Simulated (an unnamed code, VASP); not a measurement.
Two plane-wave programs on NaMg5Cl11

The input INCAR:

```
  ALGO = Normal
  EDIFF = 1E-6
  ENCUT = 520
  GGA = PE
  GGA_COMPAT = False
  ISIF = 2
  ISMEAR = -1
  LASPH = True
  LCHARG = True
  LELF = True
  LREAL = False
  LVHAR = True
  LWAVE = False
  NBANDS = 61
  NELM = 120
  PREC = Accurate
  SIGMA = 0.0991
```

Contents of KPOINTS:

```
k-points
0
Gamma
  3 3 3
```

Contents of POSCAR:

```
NaMg5Cl11
1.0
    7.3358240000     -0.1022000000     -0.1754900000
   -0.1022000000      7.4901820000     -0.1860490000
   -0.1754900000     -0.1860490000      8.0546370000
Na Cl Mg
1 11 5
Direct
    0.6498116791      0.9827431594      0.7279942562
    0.6788562544      0.3119851550      0.7711416571
    0.9563567557      0.4616832928      0.1078976290
    0.4335389493      0.1892678966      0.2026826346
    0.8517086077      0.1050375296      0.4512065049
    0.8802030991      0.7342791719      0.7233634646
    0.2033439397      0.3227153271      0.5655860694
    0.6687680900      0.8677423338      0.1534003257
    0.6175088722      0.5685581714      0.4533921623
    0.1894636814      0.7952475143      0.2781686470
    0.0573345901      0.0434338156      0.9693120754
    0.3553306714      0.7650977343      0.8427159184
    0.8884803404      0.4001907513      0.5964342275
    0.3713998891      0.9010676836      0.0664975809
    0.9264483768      0.7500172650      0.0007991386
    0.8408613203      0.1448398563      0.1658020227
    0.3683058700      0.4282097589      0.3723876465
```

Input for the unnamed code:

```yaml
crystal:
  lattice:
    - [7.335824, -0.1022, -0.17549]
    - [-0.1022, 7.490182, -0.186049]
    - [-0.17549, -0.186049, 8.054637]
  atoms:
    - { symbol: Na, position: [0.6498116791, 0.9827431594, 0.7279942562] }
    - { symbol: Cl, position: [0.6788562544, 0.311985155, 0.7711416571] }
    - { symbol: Cl, position: [0.9563567557, 0.4616832928, 0.107897629] }
    - { symbol: Cl, position: [0.4335389493, 0.1892678966, 0.2026826346] }
    - { symbol: Cl, position: [0.8517086077, 0.1050375296, 0.4512065049] }
    - { symbol: Cl, position: [0.8802030991, 0.7342791719, 0.7233634646] }
    - { symbol: Cl, position: [0.2033439397, 0.3227153271, 0.5655860694] }
    - { symbol: Cl, position: [0.66876809, 0.8677423338, 0.1534003257] }
    - { symbol: Cl, position: [0.6175088722, 0.5685581714, 0.4533921623] }
    - { symbol: Cl, position: [0.1894636814, 0.7952475143, 0.278168647] }
    - { symbol: Cl, position: [0.0573345901, 0.0434338156, 0.9693120754] }
    - { symbol: Cl, position: [0.3553306714, 0.7650977343, 0.8427159184] }
    - { symbol: Mg, position: [0.8884803404, 0.4001907513, 0.5964342275] }
    - { symbol: Mg, position: [0.3713998891, 0.9010676836, 0.0664975809] }
    - { symbol: Mg, position: [0.9264483768, 0.750017265, 0.0007991386] }
    - { symbol: Mg, position: [0.8408613203, 0.1448398563, 0.1658020227] }
    - { symbol: Mg, position: [0.36830587, 0.4282097589, 0.3723876465] }
basis:
  ecutwfc: 420
kpoints:
  mp_grid: { grid: [3, 3, 3] }
hamiltonian:
  xc: pbe
scf:
  occupations: { method: fermi_dirac, width: 0.0991 }
output:
  forces: true
  stress: true
  eigenvalues: true
  populations: true
```

Alike in both runs: task single point; functional PBE; k mesh 3 × 3 × 3; occupations fermi-dirac, width 0.0991 eV; no spin polarisation.

|  | VASP | unnamed code |
| --- | --- | --- |
| version | VASP 6.6.1 | unnamed code |
| potentials or method | VASP PAW PBE potentials, release 64 (Na_pv, Cl, Mg) | scalar-relativistic, plane waves, PAW |
| plane-wave cutoff (eV) | 520 | 420 |
| valence electrons in the cell | 94 | 136 |

```tsv
	VASP	unnamed code	unnamed code less VASP
gap on the k mesh at the Fermi level (eV)	4.03	4.04	+0.006
least direct gap on the mesh (eV)	4.03	4.04	+0.006
rms of the force components (eV/Å)	0.933	0.927	-0.0053
```

Atom by atom the forces differ by 0.010 eV/Å (rms over components). The functional is the same, so the differences come from potentials, cutoffs and numerics. VASP's potentials hold 94 valence electrons a cell and the unnamed code's 136, so a difference there can come from the potentials and not from the codes.

Run times:

|  | unnamed code | VASP |
| --- | --- | --- |
| wall time | 32 s | not given |
| run on | 2 threads | 1 core |
| processor | Arm Neoverse V2 | virtual AMD Turin |
| launch command | `dft run input.yaml --threads 2 --pin off --max-ram 5120MiB --backend cpu --events-out ev --progress --plain --runs-dir out` | `mpirun -np 1 vasp_std > vasp.out` |

Each run was timed once on a host shared with other jobs, which can slow it. A time includes anything else that the run computed. The unnamed code was a development build. These times show the scale of the cost.
